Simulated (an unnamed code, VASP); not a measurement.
**Two plane-wave programs on MgMo**

```xyz
2
Lattice="1.4355 -0.8288 4.9719 0.0000 1.6575 4.9719 -1.4355 -0.8288 4.9719" Properties=species:S:1:pos:R:3 pbc="T T T"
Mg    0.0000    0.0000    0.0000
Mo    0.0000    0.0000    7.4578
```

Change from the starting cell: volume scaled by 1.06, PAW files.

Alike in both runs: task electric field gradients; functional PBEsol; k mesh 13 × 13 × 13; occupations fermi-dirac, width 0.03 eV; no spin polarisation.

```csv
,VASP,unnamed code
version,VASP 6.6.1,unnamed code
potentials or method,"VASP PAW PBE potentials, release 64 (Mg, Mo_sv)","PAW with the unnamed code's default frozen-core files, scalar-relativistic"
plane-wave cutoff (eV),520,420
valence electrons in the cell,16,24
```

```csv
,VASP,unnamed code,unnamed code less VASP
pressure (GPa),-6.6,-6.7,-0.15
"traceless stress, the component that is largest in VASP (GPa)",0.78,0.85,+0.070
size of Vzz on the site where it differs most (V/Å²),12.1,16.5,+4.35
```

VASP's potentials were made for PBE, not for PBEsol. With one functional, cell and mesh, what is left measures potentials, basis and numerics. VASP's potentials hold 16 valence electrons a cell and the unnamed code's 24, so a difference there can come from the potentials and not from the codes.

Time and hardware:

- unnamed code: 14 s of wall time on 1 thread of an Intel Xeon at 2.5 GHz (Skylake/Cascade Lake), started by `dft run input.yaml --threads 1 --pin off --max-ram 2048MiB --backend cpu --events-out ev --progress --plain --runs-dir out`.

Each time is that of a single run on a host shared with other jobs, which can slow it. A run may also have computed things that aren't shown. The unnamed code was a development build. These times show the scale of the cost.
